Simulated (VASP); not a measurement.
Wanted: the native input for a VASP 6.6.1 run.

```
Task                   : single point
Functional             : PBE
Potentials or basis    : VASP PAW PBE potentials, release 64 (Ni)
Cutoff                 : 600 eV
k mesh                 : 20 × 20 × 10
Occupations            : gaussian, width 0.05 eV
Spin                   : no spin polarisation
Dipole correction      : no
Further INCAR settings : ALGO = Normal; EDIFF = 1e-06; NBANDS = 17
```

The structure of Ni lies in POSCAR:

```
Ni
1.0
    2.4829135151      0.0000000000      0.0000000000
   -1.2414567576      2.1502661795      0.0000000000
    0.0000000000      0.0000000000      4.0886268684
Ni
2
Direct
    0.3333333333      0.6666666667      0.7500000000
    0.6666666667      0.3333333333      0.2500000000
```

This isn't the form of Ni at room conditions, which is fcc.

The input as run:

INCAR

```
SYSTEM = Ni
ALGO = Normal
EDIFF = 1E-6
ENCUT = 600
GGA = PE
GGA_COMPAT = .FALSE.
ISIF = 2
ISMEAR = 0
LASPH = .TRUE.
LCHARG = .FALSE.
LREAL = .FALSE.
LWAVE = .FALSE.
NBANDS = 17
NELM = 120
PREC = Accurate
SIGMA = 0.05
```

KPOINTS

```
k-points
0
G
  20 20 10
  0 0 0
```

Potentials or basis: VASP PAW PBE potentials, release 64 (Ni).

Run with:

```sh
$ cat potpaw_PBE.64/Ni/POTCAR > POTCAR
$ mpirun -np 1 vasp_std > vasp.out
```

It gave:

* Pressure: -1.1 GPa
* Band gap on the k mesh: zero (bands 10 and 11 overlap by 0.53 eV)

Caveat: the run has no spin polarisation.

It took 110 s on 1 thread of Oxide Virtual Turin-like Processor, with other jobs on the host, peak memory 0.18 GiB.
